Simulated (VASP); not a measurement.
ZnH2I4: single point with PBE

Crystal: ZnH2I4.

```
Zn H I
1.0
     4.34446   -0.08129    0.12162
     1.70974    7.22100   -0.12516
     1.02626    1.60760    8.07086
Zn H I
1 2 4
Direct
  0.32949 0.37658 0.44706
  0.37995 0.00182 0.26456
  0.78956 0.71601 0.72654
  0.15173 0.73351 0.38088
  0.45679 0.21433 0.16489
  0.56265 0.72414 0.90239
  0.82983 0.23361 0.61369
```

The cell was generated, and may not be a known phase.

```json
{
  "Program": "VASP 6.6.1",
  "Task": "single point",
  "Functional": "PBE",
  "Potentials or basis": "VASP PAW PBE potentials, release 64 (Zn, H, I)",
  "Cutoff": "520 eV",
  "k mesh": "6 × 4 × 4",
  "Occupations": "gaussian, width 0.02 eV",
  "Spin": "no spin polarisation",
  "Dipole correction": "no",
  "Further INCAR settings": "ALGO = Normal; EDIFF = 1e-07; NBANDS = 30"
}
```

```
Pressure               : 0.0 GPa
Largest force          : 0.009 eV/Å
Band gap on the k mesh : 2.50 eV (least direct gap 2.51 eV)
```

Forces in eV/Å, atoms in the order of the input:
```
Zn  -0.006  0.005  0.004
H   -0.003 -0.001  0.002
H    0.006 -0.001 -0.006
I    0.001  0.005 -0.005
I    0.004 -0.003 -0.005
I   -0.005  0.001  0.006
I    0.005 -0.005  0.004
```

Levels at points of the mesh, in eV from the valence-band top:
```csv
k point,band 19,band 20,band 21,band 22,band 23,band 24
"(0.00, 0.00, 0.00)",-0.32,-0.09,-0.02,2.54,3.66,4.37
"(0.50, 0.00, 0.00)",-0.88,-0.63,-0.46,3.32,4.02,4.69
"(0.00, 0.50, 0.00)",-0.41,-0.10,-0.01,2.50,4.14,4.24
"(0.50, 0.50, 0.00)",-0.90,-0.61,-0.50,3.20,4.14,4.73
"(0.00, 0.00, 0.50)",-0.46,-0.20,-0.03,2.87,3.89,5.01
"(0.50, 0.00, 0.50)",-0.86,-0.46,-0.36,3.13,3.67,4.24
"(0.00, 0.50, 0.50)",-0.57,-0.17,0.00,2.76,4.14,4.73
"(0.50, 0.50, 0.50)",-0.73,-0.53,-0.37,2.98,3.96,4.08
```

Wall time 3.4 min on 1 thread of Intel(R) Xeon(R) 6975P-C (Granite Rapids), with other jobs on the host, peak memory 0.55 GiB.

Caveat: spin-orbit coupling is left out, which moves the levels of the heavy elements. A k mesh can miss the band edges.
